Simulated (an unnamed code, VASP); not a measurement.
## Hf: VASP beside the unnamed code

```
Hf
1.0
     0.00000    2.20881    2.20881
     2.20881    0.00000    2.20881
     2.20881    2.20881    0.00000
Hf
1
Cartesian
  0.0000 0.0000 0.0000
```

Alike in both runs: task single point; functional PBEsol; k mesh 16 × 16 × 16; occupations gaussian, width 0.1 eV; no spin polarisation.

```csv
,VASP,unnamed code
version,VASP 6.6.1,unnamed code
potentials or method,"VASP PAW PBE potentials, release 64 (Hf_pv)","scalar-relativistic, plane waves, PAW"
plane-wave cutoff (eV),500,600
valence electrons in the cell,10,26
```

```csv
,VASP,unnamed code,unnamed code less VASP
gap on the k mesh at the Fermi level (eV),none,none,-
pressure (GPa),-0.4,0.0,+0.40
```

VASP's potentials were made for PBE, not for PBEsol, and the unnamed code warns of the same on its side. A gap of «none» marks a metal or a gap that the smearing closes. VASP's potentials hold 10 valence electrons a cell and the unnamed code's 26, so a difference there can come from the potentials and not from the codes.

Neither program's run includes spin-orbit coupling.

Run times:

|  | VASP | unnamed code |
| --- | --- | --- |
| wall time | not given | 8.5 s |
| run on | 1 core | 2 threads |
| processor | Intel Xeon Platinum 8259CL (Skylake/Cascade Lake) | AMD EPYC (Zen 3) |
| launch command | `mpirun -np 1 vasp_std > vasp.out` | `dft run input.yaml --threads 2 --pin off --max-ram 5120MiB --backend cpu --events-out ev --progress --plain --runs-dir out` |

Each run was timed once on a shared host, so it is rough. A time includes anything else that the run computed. The unnamed code was a development build.
